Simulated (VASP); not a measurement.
# NiO2 (P6_3/mmc) in VASP: notebook

Runs on NiO2. Level: r2SCAN. Tasks: single point, relaxation of cell and atoms.

Program: VASP 6.6.1. These are calculated values, not measurements. Logs are shortened: lines on timing, memory, paths and dates and some standing lists are left out, and cuts for length are marked.

## 1. The cell of the first run

It takes space group P6_3/mmc (No. 194, hexagonal). Conventional cell: a = 2.775 Å, b = 2.775 Å, c = 10.346 Å, α = 90.00°, β = 90.00°, γ = 120.00°. Ni (site symmetry -3m) has 6 O at 1.86 Å within 2.5 Å. O (site symmetry 3m) has 3 Ni at 1.86 Å and 3 O at 2.47 Å within 2.5 Å.

## 2. Single point, r2SCAN

POSCAR

```
NiO2
1.0
    2.7747879203      0.0000000000      0.0000000000
   -1.3873939602      2.4030368291      0.0000000000
    0.0000000000      0.0000000000     10.3455472625
Ni O
2 4
Direct
    0.0000000000      0.0000000000      0.0000000000
    0.0000000000      0.0000000000      0.5000000000
    0.6666666667      0.3333333333      0.0909520246
    0.6666666667      0.3333333333      0.4090479754
    0.3333333333      0.6666666667      0.9090479754
    0.3333333333      0.6666666667      0.5909520246
```

INCAR.step1

```
SYSTEM = NiO2
PREC     = Accurate       ! precision mode
ENCUT    = 520            ! plane-wave cutoff, eV
ISMEAR   = 0              ! smearing method
SIGMA    = 0.1            ! smearing width, eV
LREAL    = .FALSE.        ! projectors in reciprocal space
LASPH    = .TRUE.         ! aspherical terms in the spheres
NELM     = 80             ! most SCF steps
NBANDS   = 31             ! bands
GGA      = PE             ! functional
ALGO     = Normal         ! electronic algorithm
EDIFF    = 1E-4           ! SCF threshold, eV
LWAVE    = .TRUE.         ! write WAVECAR
LCHARG   = .FALSE.        ! write CHGCAR
```

INCAR.step2

```
SYSTEM = NiO2
PREC     = Accurate       ! precision mode
ENCUT    = 520            ! plane-wave cutoff, eV
EDIFF    = 1E-6           ! SCF threshold, eV
ISMEAR   = 0              ! smearing method
SIGMA    = 0.1            ! smearing width, eV
LREAL    = .FALSE.        ! projectors in reciprocal space
LASPH    = .TRUE.         ! aspherical terms in the spheres
NELM     = 80             ! most SCF steps
ALGO     = Normal         ! electronic algorithm
ISIF     = 2              ! what is computed and relaxed
LWAVE    = .FALSE.        ! write WAVECAR
LCHARG   = .FALSE.        ! write CHGCAR
METAGGA  = R2SCAN         ! meta-GGA
LMIXTAU  = .TRUE.       
NBANDS   = 31             ! bands
ISTART   = 1
```

KPOINTS

```
Automatic mesh
0
G
  6 6 2
  0 0 0
```

Potentials or basis: VASP PAW PBE potentials, release 64 (Ni, O).

Run with:

```sh
cat potpaw_PBE.64/Ni/POTCAR potpaw_PBE.64/O/POTCAR > POTCAR
cp INCAR.step1 INCAR
mpirun -np 1 vasp_std > vasp.out
cp INCAR.step2 INCAR
mpirun -np 1 vasp_std > vasp.out
```

OUTCAR:

```text
SYSTEM = NiO2
   PREC = Accurate
   ENCUT = 520
   EDIFF = 1E-6
   ISMEAR = 0
   LREAL = .FALSE.
   LASPH = .TRUE.
   NELM = 80
   ISIF = 2
   METAGGA = R2SCAN
   ISTART = 1

 ion  position               nearest neighbor table
   1  0.000  0.000  0.000-   3 1.86   5 1.86   3 1.86   5 1.86   3 1.86   5 1.86
   2  0.000  0.000  0.500-   4 1.86   6 1.86   4 1.86   6 1.86   4 1.86   6 1.86
   3  0.667  0.333  0.091-   1 1.86   1 1.86   1 1.86
   4  0.667  0.333  0.409-   2 1.86   2 1.86   2 1.86
   5  0.333  0.667  0.909-   1 1.86   1 1.86   1 1.86
   6  0.333  0.667  0.591-   2 1.86   2 1.86   2 1.86

  LATTYP: Found a hexagonal cell.
 ALAT       =     2.7747879203
 C/A-ratio  =     3.7284100838

  Lattice vectors:

 A1 = (   2.7747879203,   0.0000000000,   0.0000000000)
 A2 = (  -1.3873939602,   2.4030368291,   0.0000000000)
 A3 = (   0.0000000000,   0.0000000000,  10.3455472625)

Analysis of symmetry for initial positions (statically):
=====================================================================
 Subroutine PRICEL returns:
 Original cell was already a primitive cell.

 Routine SETGRP: Setting up the symmetry group for a
 hexagonal supercell.

 Subroutine GETGRP returns: Found 24 space group operations
 (whereof 12 operations were pure point group operations)
 out of a pool of 24 trial point group operations.

The static configuration has the point symmetry D_3d.
 The point group associated with its full space group is D_6h.

Analysis of symmetry for dynamics (positions and initial velocities):
=====================================================================
 Subroutine PRICEL returns:
 Original cell was already a primitive cell.

 Routine SETGRP: Setting up the symmetry group for a
 hexagonal supercell.

 Subroutine GETGRP returns: Found 24 space group operations
 (whereof 12 operations were pure point group operations)
 out of a pool of 24 trial point group operations.

The dynamic configuration has the point symmetry D_3d.
 The point group associated with its full space group is D_6h.

 Subroutine INISYM returns: Found 24 space group operations
 (whereof 12 operations are pure point group operations),
 and found     1 'primitive' translations

[... 81 lines left out ...]
 SYSTEM =  NiO2
   PREC   = accura    normal or accurate (medium, high low for compatibility)
   ISTART =      1    job   : 0-new  1-cont  2-samecut
   ICHARG =      0    charge: 1-file 2-atom 10-const
   ISPIN  =      1    spin polarized calculation?
   LNONCOLLINEAR =      F non collinear calculations
   LSORBIT =      F    spin-orbit coupling
   LASPH  =      T    aspherical Exc in radial PAW
   ENCUT  =  520.0 eV  38.22 Ry    6.18 a.u.   5.16  5.16 19.24*2*pi/ulx,y,z
   NELM   =     80;   NELMIN=  2; NELMDL=  0     # of ELM steps
   EDIFF  = 0.1E-05   stopping-criterion for ELM
   LREAL  =      F    real-space projection
[... 7 lines left out ...]
   TEBEG  =    0.0;   TEEND  =   0.0 temperature during run
   PSTRESS=    0.0 pullay stress
   NELECT =      44.0000    total number of electrons
   NUPDOWN=      -1.0000    fix difference up-down
   EMIN   =  10.00;   EMAX   =-10.00  energy-range for DOS
   EFERMI =   0.00;   METHOD = LEGACY
   ISMEAR =     0;   SIGMA  =   0.10  broadening in eV -4-tet -1-fermi 0-gaus
   EFERMI_NEDOS =   21; number of points for ismear=-14 and -15
   IALGO  =     38    algorithm
   IMIX   =      4    mixing-type and parameters
     AMIX     =   0.40;   BMIX     =  1.00
     AMIX_MAG =   1.60;   BMIX_MAG =  1.00
  volume/ion in A,a.u.               =      11.50        77.59
  Fermi-wavevector in a.u.,A,eV,Ry     =   1.409217  2.663034 27.019703  1.985892
  Thomas-Fermi vector in A             =   2.531295
   LORBIT       =      0    0 simple, 1 ext, 2 COOP (PROOUT), +10 PAW based schemes
   METAGGA = R2SCAN    functional components
   LHFCALC =     F    Hartree Fock is set to
   AEXX    =    0.0000 exact exchange contribution
   IVDW    =     0    specifies the selected vdW correction
   LEPSILON=     F    determine dielectric tensor
   LRPA    =     F    only Hartree local field effects (RPA)
 non-spin polarized calculation
 Gauss-broadening in eV      SIGMA  =   0.10
  energy-cutoff  :      520.00
  volume of cell :       68.98
 maximum number of plane-waves:      1876
 NGX is ok and might be reduce to    24
   NGX = 11   NGY = 11   NGZ = 39

 number of electron      43.9999994 magnetization

 Free energy of the ion-electron system (eV)
  ---------------------------------------------------
  ext. energy  EPLUGINS =         0.00000000
  ---------------------------------------------------
  free energy    TOTEN  =       -52.88902128 eV

  energy without entropy =      -52.88902128  energy(sigma->0) =      -52.88902128

 E-fermi :   1.4299     XC(G=0): -10.6520

 val. band max:        0.9663477680   @ k =   0.1667  -0.0000   0.0000
 cond. band min:       2.6603820351   @ k =   0.3333   0.0000   0.0000
 fundamental gap:      1.6940342671
 Fermi energy:         1.4298718304

 k-point     1 :       0.0000    0.0000    0.0000
  band No.  band energies     occupation
      1     -19.4046      2.00000
      2     -19.3760      2.00000
      3     -17.0690      2.00000
      4     -17.0160      2.00000
      5      -4.6110      2.00000
      6      -4.4026      2.00000
[... 465 lines left out ...]
     30      16.4541      0.00000
     31      17.6303      0.00000

------------------------ aborting loop because EDIFF is reached ----------------------------------------

  FORCE on cell =-STRESS in cart. coord.  units (eV):
  Direction    XX          YY          ZZ          XY          YZ          ZX
  --------------------------------------------------------------------------------------
  -------------------------------------------------------------------------------------
  Total        0.5681860      0.5681860      0.3149804     -0.0000000      0.0000000      0.0000000
  in kB       13.1964585     13.1964585      7.3156083     -0.0000000      0.0000000      0.0000000
  external PRESSURE =      11.2361751 kB  Pullay stress =       0.0000000 kB

 VOLUME and BASIS-vectors are now :
 -----------------------------------------------------------------------------
  energy-cutoff  :      520.00
  volume of cell :       68.98
      direct lattice vectors                 reciprocal lattice vectors
     2.774787920  0.000000000  0.000000000     0.360387903  0.208070053  0.000000000
    -1.387393960  2.403036829  0.000000000     0.000000000  0.416140106  0.000000000
     0.000000000  0.000000000 10.345547263     0.000000000  0.000000000  0.096659942

 POSITION                                       TOTAL-FORCE (eV/Angst)
 -----------------------------------------------------------------------------------
      0.00000      0.00000      0.00000         0.000000      0.000000     -0.000000
      0.00000      0.00000      5.17277         0.000000      0.000000     -0.000000
      1.38739      0.80101      0.94095        -0.000000      0.000000      0.114821
      1.38739      0.80101      4.23183         0.000000      0.000000     -0.114821
     -0.00000      1.60202      9.40460         0.000000     -0.000000     -0.114821
     -0.00000      1.60202      6.11372        -0.000000     -0.000000      0.114821
 -----------------------------------------------------------------------------------
    total drift:                               -0.000000      0.000000      0.000000

  FREE ENERGIE OF THE ION-ELECTRON SYSTEM (eV)
  ---------------------------------------------------
  free  energy   TOTEN  =       -52.8890212759 eV

  energy  without entropy=      -52.8890212759  energy(sigma->0) =      -52.88902128
```

OUTCAR.step1:

```text
SYSTEM = NiO2
   PREC = Accurate
   ENCUT = 520
   ISMEAR = 0
   LREAL = .FALSE.
   LASPH = .TRUE.
   NELM = 80
[... 702 lines left out ...]
      1.38739      0.80101      4.23183         0.000000      0.000000     -0.481199
     -0.00000      1.60202      9.40460         0.000000      0.000000     -0.481199
     -0.00000      1.60202      6.11372        -0.000000     -0.000000      0.481199
 -----------------------------------------------------------------------------------
    total drift:                               -0.000000      0.000000      0.000000

  FREE ENERGIE OF THE ION-ELECTRON SYSTEM (eV)
  ---------------------------------------------------
  free  energy   TOTEN  =       -34.8679029105 eV

  energy  without entropy=      -34.8679029105  energy(sigma->0) =      -34.86790291
```

Run time: 80 s. Hardware: 1 thread of Intel Xeon 6975P-C (Granite Rapids), shared host; peak memory 0.21 GiB.

Results:

```yaml
Free_energy: -52.8890 eV
Pressure: 1.1 GPa
Largest_force: 0.115 eV/Å
Band_gap_on_the_k_mesh: 1.69 eV (least direct gap 1.95 eV)
```

Forces in eV/Å, atoms in the order of the input:
```
Ni   0.000  0.000  0.000
Ni   0.000  0.000  0.000
O    0.000  0.000  0.115
O    0.000  0.000 -0.115
O    0.000  0.000 -0.115
O    0.000  0.000  0.115
```

Caveat: the k points lie up to 0.44 Å⁻¹ apart; the PAW data sets were made with another functional, which shifts forces and pressure a little; the run has no spin polarisation.

[end of part 1 of 3]
